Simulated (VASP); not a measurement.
Runs of VASP 6.6.1 on BaF2. The structure is that of space group Fm-3m (No. 225), or close to it. The cells are those of the table. 

| task | cell | gap on the mesh (eV) | pressure (GPa) |
| --- | --- | --- | --- |
| single point | a = 4.417 Å, angles 60.0°, 3 atoms | 6.67 | 0.9 |
| single point | a = 4.418 Å, angles 60.0°, 3 atoms | (a) | 0.9 |
| relaxation of cell and atoms | relaxed from a = 4.384 Å, angles 60.0°, 3 atoms | (b) | 0.0 |
| single point | a = 4.412 Å, angles 60.0°, 3 atoms | 6.68 | 1.1 |

Alike in all rows: level PBE; potentials or basis VASP PAW PBE potentials, release 64 (Ba_sv, F); no spin polarisation; k mesh 8 × 8 × 8; cutoff (eV) 600; smearing fermi-dirac 0.05 eV.

Q: Estimate the missing entries.

A: (a) 6.66; (b) 6.60.

Caveats: spin-orbit coupling is left out, which moves the levels of the heavy elements.

A k mesh can miss the band edges, and the runs leave out spin-orbit coupling on Ba.

Wall time of the runs with 3 atoms in the input: PBE single point (3 runs), 65 to 70 s each; PBE cell relaxation, 2.7 min. They ran on one MPI rank of Intel Xeon 8259CL. Each time covers all that its run computed. The hosts were shared with other jobs, which can slow a run.
